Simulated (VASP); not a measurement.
# W (Im-3m) in VASP: single point with PBE

Aim: the single point of W with PBE.

Program: VASP 6.6.1. These are calculated values, not measurements. Logs are shortened: lines on timing, memory, paths and dates and some standing lists are left out, and cuts for length are marked.

**1. The cell of the first run**

The structure is cubic, space group Im-3m (No. 229). The conventional cell has a = 3.184 Å, b = 3.184 Å, c = 3.184 Å, α = 90.00°, β = 90.00°, γ = 90.00°. Within 3.6 Å of W (site symmetry m-3m) lie 14 W at 2.76 to 3.18 Å.

**2. Single point, PBE**

Contents of INCAR:

```
PREC = Accurate
ENCUT = 500
EDIFF = 1E-6
ISMEAR = 0
SIGMA = 0.1
LREAL = False
LASPH = True
NELM = 120
ALGO = Normal
ISIF = 2
LWAVE = False
LCHARG = False
GGA = PE
NBANDS = 13
GGA_COMPAT = False
```

Contents of KPOINTS:

```
regular mesh
0
Gamma
  18 18 18
```

Contents of POSCAR:

```
W
1.0
   -1.5918580596      1.5918580596      1.5918580596
    1.5918580596     -1.5918580596      1.5918580596
    1.5918580596      1.5918580596     -1.5918580596
W
1
Direct
    0.0000000000      0.0000000000      0.0000000000
```

Potentials or basis: VASP PAW PBE potentials, release 64 (W_sv).

Run with:

```bash
> cat potpaw_PBE.64/W_sv/POTCAR > POTCAR
> mpirun -np 1 vasp_std > vasp.out
```

OUTCAR:

```text
PREC = Accurate
   ENCUT = 500
   EDIFF = 1E-6
   ISMEAR = 0
   LREAL = False
   LASPH = True
   NELM = 120
   ISIF = 2
   GGA = PE

 ion  position               nearest neighbor table
   1  0.000  0.000  0.000-

  LATTYP: Found a body centered cubic cell.
 ALAT       =     3.1837161192

  Lattice vectors:

 A1 = (  -1.5918580596,   1.5918580596,   1.5918580596)
 A2 = (   1.5918580596,  -1.5918580596,   1.5918580596)
 A3 = (   1.5918580596,   1.5918580596,  -1.5918580596)

Analysis of symmetry for initial positions (statically):
=====================================================================
 Subroutine PRICEL returns:
 Original cell was already a primitive cell.

 Routine SETGRP: Setting up the symmetry group for a
 body centered cubic supercell.

 Subroutine GETGRP returns: Found 48 space group operations
 (whereof 48 operations were pure point group operations)
 out of a pool of 48 trial point group operations.

The static configuration has the point symmetry O_h .

Analysis of symmetry for dynamics (positions and initial velocities):
=====================================================================
 Subroutine PRICEL returns:
 Original cell was already a primitive cell.

 Routine SETGRP: Setting up the symmetry group for a
 body centered cubic supercell.

 Subroutine GETGRP returns: Found 48 space group operations
 (whereof 48 operations were pure point group operations)
 out of a pool of 48 trial point group operations.

The dynamic configuration has the point symmetry O_h .

 Subroutine INISYM returns: Found 48 space group operations
 (whereof 48 operations are pure point group operations),
 and found     1 'primitive' translations

----------------------------------------------------------------------------------------

                                     Primitive cell

  volume of cell :      16.1352

  direct lattice vectors                    reciprocal lattice vectors
    -1.591858060  1.591858060  1.591858060     0.000000000  0.314098356  0.314098356
     1.591858060 -1.591858060  1.591858060     0.314098356  0.000000000  0.314098356
     1.591858060  1.591858060 -1.591858060     0.314098356  0.314098356  0.000000000

  length of vectors
     2.757179038  2.757179038  2.757179038     0.444202155  0.444202155  0.444202155

  position of ions in fractional coordinates (direct lattice)
     0.000000000  0.000000000  0.000000000

  ion indices of the primitive-cell ions
   primitive index   ion index
                 1           1

----------------------------------------------------------------------------------------

 KPOINTS: regular mesh

Automatic generation of k-mesh.
 Grid dimensions read from file:
 generate k-points for:   18   18   18

 Generating k-lattice:

  Cartesian coordinates                     Fractional coordinates (reciprocal lattice)
     0.000000000  0.017449909  0.017449909     0.055555556  0.000000000  0.000000000
     0.017449909  0.000000000  0.017449909     0.000000000  0.055555556  0.000000000
     0.017449909  0.017449909  0.000000000     0.000000000  0.000000000  0.055555556

  Length of vectors
     0.024677898  0.024677898  0.024677898

  Shift w.r.t. Gamma in fractional coordinates (k-lattice)
     0.000000000  0.000000000  0.000000000

 Subroutine IBZKPT returns following result:
 ===========================================

 Found    195 irreducible k-points:

 Following reciprocal coordinates:
            Coordinates               Weight
  0.000000  0.000000  0.000000      1.000000
  0.055556  0.000000  0.000000     12.000000
  0.111111  0.000000  0.000000     12.000000
  0.166667  0.000000  0.000000     12.000000
  0.222222  0.000000  0.000000     12.000000
  0.277778  0.000000  0.000000     12.000000
[... 16 lines left out ...]
  0.333333  0.111111 -0.000000     48.000000
  0.388889  0.111111  0.000000     48.000000
 [... further k-points ...]
   k-points           NKPTS =    195   k-points in BZ     NKDIM =    195   number of bands    NBANDS=     13
   number of dos      NEDOS =    301   number of ions     NIONS =      1
   total plane-waves  NPLWV =   8000
   dimension x,y,z NGX =    20 NGY =   20 NGZ =   20
   dimension x,y,z NGXF=    40 NGYF=   40 NGZF=   40
   ions per type =               1
   NGX,Y,Z   is equivalent  to a cutoff of  12.06, 12.06, 12.06 a.u.
   NGXF,Y,Z  is equivalent  to a cutoff of  24.12, 24.12, 24.12 a.u.
 SYSTEM =  unknown system
   PREC   = accura    normal or accurate (medium, high low for compatibility)
   ISTART =      0    job   : 0-new  1-cont  2-samecut
   ICHARG =      2    charge: 1-file 2-atom 10-const
   ISPIN  =      1    spin polarized calculation?
   LNONCOLLINEAR =      F non collinear calculations
   LSORBIT =      F    spin-orbit coupling
   LASPH  =      T    aspherical Exc in radial PAW
   ENCUT  =  500.0 eV  36.75 Ry    6.06 a.u.   5.03  5.03  5.03*2*pi/ulx,y,z
   NELM   =    120;   NELMIN=  2; NELMDL= -5     # of ELM steps
   EDIFF  = 0.1E-05   stopping-criterion for ELM
   LREAL  =      F    real-space projection
   EDIFFG = 0.1E-04   stopping-criterion for IOM
   NSW    =      0    number of steps for IOM
   IBRION =     -1    ionic relax: 0-MD 1-quasi-New 2-CG
   NFREE  =      0    steps in history (QN), initial steepest desc. (CG)
   ISIF   =      2    stress and relaxation
   ISYM   =      2    0-nonsym 1-usesym 2-fastsym
   POTIM  = 0.5000    time-step for ionic-motion
   TEBEG  =    0.0;   TEEND  =   0.0 temperature during run
   PSTRESS=    0.0 pullay stress
   NELECT =      14.0000    total number of electrons
   NUPDOWN=      -1.0000    fix difference up-down
   EMIN   =  10.00;   EMAX   =-10.00  energy-range for DOS
   EFERMI =   0.00;   METHOD = LEGACY
   ISMEAR =     0;   SIGMA  =   0.10  broadening in eV -4-tet -1-fermi 0-gaus
   EFERMI_NEDOS =   21; number of points for ismear=-14 and -15
   IALGO  =     38    algorithm
   IMIX   =      4    mixing-type and parameters
     AMIX     =   0.40;   BMIX     =  1.00
     AMIX_MAG =   1.60;   BMIX_MAG =  1.00
  volume/ion in A,a.u.               =      16.14       108.89
  Fermi-wavevector in a.u.,A,eV,Ry     =   1.561444  2.950702 33.172479  2.438108
  Thomas-Fermi vector in A             =   2.664509
   LORBIT       =      0    0 simple, 1 ext, 2 COOP (PROOUT), +10 PAW based schemes
   GGA     = PE    functional components
   LHFCALC =     F    Hartree Fock is set to
   AEXX    =    0.0000 exact exchange contribution
   IVDW    =     0    specifies the selected vdW correction
   LEPSILON=     F    determine dielectric tensor
   LRPA    =     F    only Hartree local field effects (RPA)
 non-spin polarized calculation
 Gauss-broadening in eV      SIGMA  =   0.10
  energy-cutoff  :      500.00
  volume of cell :       16.14
 maximum number of plane-waves:       420
   NGX =  9   NGY =  9   NGZ =  9

 number of electron      14.0000000 magnetization

 Free energy of the ion-electron system (eV)
  ---------------------------------------------------
  ext. energy  EPLUGINS =         0.00000000
  ---------------------------------------------------
  free energy    TOTEN  =       -12.95107999 eV

  energy without entropy =      -12.94750700  energy(sigma->0) =      -12.94929350

 E-fermi :  11.1874     XC(G=0): -13.5400

 val. band max:       11.1832962313   @ k =  -0.2778   0.3333   0.2222
 cond. band min:      11.1995624499   @ k =   0.5000   0.5000   0.2222
 fundamental gap:      0.0162662185
 Fermi energy:        11.1874328835

 k-point     1 :       0.0000    0.0000    0.0000
  band No.  band energies     occupation
      1     -63.0132      2.00000
      2     -26.6011      2.00000
      3     -26.6011      2.00000
      4     -26.6011      2.00000
      5       1.6497      2.00000
      6       9.9916      2.00000
      7       9.9916      2.00000
      8       9.9916      2.00000
      9      13.4104      0.00000
     10      13.4104      0.00000
     11      25.6647      0.00000
     12      25.6647      0.00000
     13      25.6647      0.00000

 k-point     2 :       0.0556    0.0000    0.0000
  band No.  band energies     occupation
      1     -63.0096      2.00000
      2     -26.6407      2.00000
      3     -26.6135      2.00000
      4     -26.6013      2.00000
      5       1.7964      2.00000
      6       9.9023      2.00000
      7       9.9718      2.00000
      8      10.1325      2.00000
      9      13.2668      0.00000
     10      13.4113      0.00000
     11      25.7901      0.00000
     12      25.9146      0.00000
     13      26.0227      0.00000

 k-point     3 :       0.1111    0.0000    0.0000
  band No.  band energies     occupation
      1     -62.9989      2.00000
      2     -26.7534      2.00000
      3     -26.6490      2.00000
      4     -26.6018      2.00000
      5       2.2207      2.00000
      6       9.6556      2.00000
      7       9.8859      2.00000
      8      10.5511      2.00000
      9      12.9584      0.00000
     10      13.4209      0.00000
     11      26.1032      0.00000
     12      26.6414      0.00000
     13      26.9346      0.00000
[... 305 lines left out ...]
 k-point    23 :       0.3333    0.1111   -0.0000
  band No.  band energies     occupation
      1     -62.8995      2.00000
      2     -27.6572      2.00000
      3     -26.9885      2.00000
      4     -26.6597      2.00000
      5       5.4474      2.00000
      6       7.9935      2.00000
      7       9.8630      2.00000
      8      13.0950      0.00000
      9      14.2491      0.00000
     10      16.4439      0.00000
     11      22.9930      0.00000
     12      24.4132      0.00000
     13      28.7473      0.00000

 k-point    24 :       0.3889    0.1111    0.0000
  band No.  band energies     occupation
      1     -62.8892      2.00000
      2     -27.7406      2.00000
      3     -27.0299      2.00000
      4     -26.6610      2.00000
      5       5.4550      2.00000
      6       7.8546      2.00000
      7      10.5750      2.00000
      8      13.1764      0.00000
      9      14.4706      0.00000
     10      17.4635      0.00000
     11      21.8627      0.00000
     12      23.6646      0.00000
     13      27.7455      0.00000

 [... further k-points ...]

------------------------ aborting loop because EDIFF is reached ----------------------------------------

  FORCE on cell =-STRESS in cart. coord.  units (eV):
  Direction    XX          YY          ZZ          XY          YZ          ZX
  --------------------------------------------------------------------------------------
  -------------------------------------------------------------------------------------
  Total        0.0433485      0.0433485      0.0433485      0.0000000      0.0000000     -0.0000000
  in kB        4.3043878      4.3043878      4.3043878      0.0000000      0.0000000     -0.0000000
  external PRESSURE =       4.3043878 kB  Pullay stress =       0.0000000 kB

 VOLUME and BASIS-vectors are now :
 -----------------------------------------------------------------------------
  energy-cutoff  :      500.00
  volume of cell :       16.14
      direct lattice vectors                 reciprocal lattice vectors
    -1.591858060  1.591858060  1.591858060     0.000000000  0.314098356  0.314098356
     1.591858060 -1.591858060  1.591858060     0.314098356  0.000000000  0.314098356
     1.591858060  1.591858060 -1.591858060     0.314098356  0.314098356  0.000000000

 POSITION                                       TOTAL-FORCE (eV/Angst)
 -----------------------------------------------------------------------------------
      0.00000      0.00000      0.00000         0.000000     -0.000000      0.000000
 -----------------------------------------------------------------------------------
    total drift:                                0.000000     -0.000000      0.000000

  FREE ENERGIE OF THE ION-ELECTRON SYSTEM (eV)
  ---------------------------------------------------
  free  energy   TOTEN  =       -12.9510799902 eV

  energy  without entropy=      -12.9475070006  energy(sigma->0) =      -12.94929350
```

Run time: 21 s. Hardware: 1 thread of Intel Xeon (Emerald Rapids), shared host; peak memory 0.15 GiB.

What came out:

- Free energy: -12.9511 eV
- Pressure: 0.4 GPa
- Band gap on the k mesh: zero (bands 7 and 8 overlap by 6.24 eV)

Caveat: spin-orbit coupling is left out, which moves the levels of the heavy elements.
